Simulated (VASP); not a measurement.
## Ca3H4: relaxation of cell and atoms with PBE

Crystal: Ca3H4.

```xyz
7
Lattice="-3.0506 3.0506 3.0506 3.0506 -3.0506 3.0506 3.0506 3.0506 -3.0506" Properties=species:S:1:pos:R:3 pbc="T T T"
Ca    3.0506    0.0000    0.0000
Ca    0.0000    3.0506    0.0000
Ca    0.0000    0.0000    3.0506
H     1.5253    1.5253    1.5253
H     1.5253    1.5253   -1.5253
H     1.5253   -1.5253    1.5253
H    -1.5253    1.5253    1.5253
```

The cell was generated, and may not be a known phase.

```json
{
 "Program": "VASP 6.6.1",
 "Task": "relaxation of cell and atoms",
 "Functional": "PBE",
 "Potentials or basis": "VASP PAW PBE potentials, release 64 (Ca_sv, H)",
 "Cutoff": "600 eV",
 "k mesh": "4 × 4 × 4",
 "Occupations": "gaussian, width 0.1 eV",
 "Spin": "no spin polarisation",
 "Dipole correction": "no",
 "Further INCAR settings": "ALGO = Normal; EDIFF = 1e-06; IBRION = 2; EDIFFG = -0.04; NSW = 90; ISIF = 3"
}
```

```
Relaxed volume                        : 15.77 Å³/atom
Relaxed cell                          : a = 5.234 Å, b = 5.234 Å, c = 5.234 Å, α = 109.47°, β = 109.47°, γ = 109.47°
Space group after relaxing (to 0.1 Å) : Im-3m (No. 229)
Energy gained by relaxing             : 1.4 meV/atom
Ionic steps                           : 3
Pressure after relaxing               : -0.1 GPa
```

The path:
```csv
step,energy change (eV),largest force (eV/Å),pressure (GPa),volume (Å³)
1,0.0000,0.0000,-0.86,113.56
2,-0.0062,0.0000,-0.52,112.14
3,-0.0095,0.0000,-0.07,110.38
```

Final structure:
```
CELL_PARAMETERS angstrom
-3.02190 3.02190 3.02190
3.02190 -3.02190 3.02190
3.02190 3.02190 -3.02190
ATOMIC_POSITIONS crystal
Ca 0.00000 0.50000 0.50000
Ca 0.50000 0.00000 0.50000
Ca 0.50000 0.50000 0.00000
H 0.50000 0.50000 0.50000
H 0.00000 0.00000 0.50000
H 0.00000 0.50000 0.00000
H 0.50000 0.00000 0.00000
```

Levels at points of the mesh, in eV from the Fermi level:
```tsv
k point	band 13	band 14	band 15	band 16	band 17	band 18	band 19	band 20	band 21
(0.00, 0.00, 0.00)	-7.39	-4.70	-4.70	-4.70	0.05	0.05	0.81	3.10	3.10
(0.50, 0.00, 0.00)	-5.83	-5.54	-4.55	-4.11	-0.03	0.47	0.73	0.76	1.45
(0.50, 0.50, 0.50)	-4.82	-4.82	-4.82	-2.27	-1.60	-1.60	-1.12	-0.02	-0.02
```

Run time: 97 s on 1 thread of Oxide Virtual Turin-like Processor (shared host), peak memory 0.23 GiB.

Caveat: the k points lie up to 0.37 Å⁻¹ apart in the final cell; the highest band is partly filled, so the run has too few bands.
